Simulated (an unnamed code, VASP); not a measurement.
**One calculation of LiF, two programs**

```xyz
2
Lattice="0.0000 2.0543 2.0140 2.0543 0.0000 2.0140 2.0543 2.0543 0.0000" Properties=species:S:1:pos:R:3 pbc="T T T"
Li    0.0000    0.0000    0.0000
F     2.0543    2.0543    2.0140
```

Change from the starting cell: equal xx and yy strain of +2 %, crystal datasets.

Alike in both runs: task electric field gradients; functional LDA; k mesh 10 × 10 × 10; occupations fermi-dirac, width 0.03 eV; no spin polarisation.

```csv
,VASP,unnamed code
version,VASP 6.6.1,unnamed code
potentials or method,"VASP PAW LDA potentials, release 64 (Li_sv, F), cutoff 650 eV","all-electron PAW with datasets made for the crystal, scalar-relativistic"
```

|  | VASP | unnamed code | unnamed code less VASP |
| --- | --- | --- | --- |
| gap on the k mesh at the Fermi level (eV) | 8.47 | 8.46 | -0.011 |
| pressure (GPa) | -9.2 | -8.4 | +0.80 |
| traceless stress, the component that is largest in VASP (GPa) | 0.60 | 0.59 | -0.009 |
| size of Vzz on the site where it differs most (V/Å²) | 0.1 | 0.2 | +0.13 |

LDA's correlation is that of Perdew and Zunger in VASP and of Perdew and Wang (1992) in the unnamed code. The unnamed code ran all-electron here, and VASP with PAW potentials.

How long it took:

- unnamed code: 4.1 s of wall time on 1 thread of an Arm Neoverse V2, started by `dft run input.yaml --threads 1 --pin off --max-ram 3072MiB --backend cpu --events-out ev --progress --plain --runs-dir out`.

Each time is that of a single run on a shared host, so it is rough. A run may also have computed things that aren't shown. The unnamed code was a development build. These times show the scale of the cost.
